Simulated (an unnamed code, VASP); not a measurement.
**ZrCrSb3: VASP beside the unnamed code**

```
Zr Cr Sb
1.0
     5.51938    0.00000    0.00000
     0.00000    5.51938    0.00000
     0.00000    0.00000    5.51938
Zr Cr Sb
1 1 3
Direct
  0.50000 0.50000 0.50000
  0.00000 0.00000 0.00000
  0.00000 0.50000 0.50000
  0.50000 0.00000 0.50000
  0.50000 0.50000 0.00000
```

Alike in both runs: functional PBE; k mesh 8 × 8 × 8; occupations gaussian, width 0.1 eV; collinear spin.

The unnamed code relaxed the structure, and its values are those at the end. VASP's run is a single point on that final structure, the one shown.

|  | VASP | unnamed code |
| --- | --- | --- |
| version | VASP 6.6.1 | unnamed code |
| potentials or method | VASP PAW PBE potentials, release 64 (Zr_sv, Cr_pv, Sb) | scalar-relativistic, plane waves, PAW |
| plane-wave cutoff (eV) | 520 | 420 |
| valence electrons in the cell | 39 | 71 |

The unnamed code gave:

* gap on the k mesh at the Fermi level (eV): none
* pressure (GPa): 0.0
* net moment per atom (μB): 0.96
* size of the moment on the site where the two differ most (μB): 4.77

Task: Which values does VASP return?

Result: gap on the k mesh at the Fermi level (eV): none; pressure (GPa): -0.1; net moment per atom (μB): 0.96; size of the moment on the site where the two differ most (μB): 4.27.

Site moments also hang on the region over which each program counts them. A gap of «none» marks a metal or a gap that the smearing closes. VASP's potentials hold 39 valence electrons a cell and the unnamed code's 71, so a difference there can come from the potentials and not from the codes.

Neither program's run includes spin-orbit coupling.

Run times:

|  | VASP | unnamed code |
| --- | --- | --- |
| wall time | not given | 145 s |
| run on | 1 core | 1 thread |
| processor | Intel Xeon Platinum 8259CL (Skylake/Cascade Lake) | Arm Neoverse V1 |
| launch command | `mpirun -np 1 vasp_std > vasp.out` | `dft run input.yaml --threads 1 --pin off --max-ram 2560MiB --backend cpu --events-out ev --progress --plain --runs-dir out` |

Each run was timed once on a shared host, so it is rough. The unnamed code's time covers its whole relaxation, of 3 steps. The unnamed code was a development build. These times show the scale of the cost.
